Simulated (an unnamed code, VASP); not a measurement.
MnSb: VASP beside the unnamed code

```
Sb Mn
1.0
     4.15000    0.00000    0.00000
    -2.07500    3.59401    0.00000
     0.00000    0.00000    5.78000
Sb Mn
2 2
Cartesian
  2.0750 1.1980 4.3350
  0.0000 2.3960 1.4450
  0.0000 0.0000 2.8900
  0.0000 0.0000 0.0000
```

Alike in both runs: task single point; functional PBEsol; k mesh 6 × 6 × 4; occupations fermi-dirac, width 0.05 eV; collinear spin; fixed moment 4 μB.

|  | VASP | unnamed code |
| --- | --- | --- |
| version | VASP 6.6.1 | unnamed code |
| potentials or method | VASP PAW PBE potentials, release 64 (Sb_d_GW, Mn_sv) | unnamed-code PAW |
| plane-wave cutoff (eV) | 680 | 420 |
| valence electrons in the cell | 60 | 60 |

VASP gave:

- pressure (GPa): -15.6
- traceless stress, the component that is largest in VASP (GPa): -1.93
- net moment per atom (μB): 1.00
- size of the moment on the site where the two differ most (μB): 2.14

Task: What did the unnamed code give for the same quantities?

Result: Pressure (GPa): -15.4; traceless stress, the component that is largest in VASP (GPa): -1.91; net moment per atom (μB): 1.00; size of the moment on the site where the two differ most (μB): 2.26.

VASP's potentials were made for PBE, not for PBEsol. Site moments also hang on the region over which each program counts them. With one functional, cell and mesh, what is left measures potentials, basis and numerics.

Neither program's run includes spin-orbit coupling.

Run times:

- unnamed code: 2.3 s of wall time on 2 threads of an AMD EPYC 9R45 (Zen 5), started by `dft run input.yaml --threads 2 --pin off --max-ram 5632MiB --backend cpu --events-out ev --progress --plain --runs-dir out`.

Each time is that of a single run on a host shared with other jobs, which can slow it. A time includes anything else that the run computed. The unnamed code was a development build.
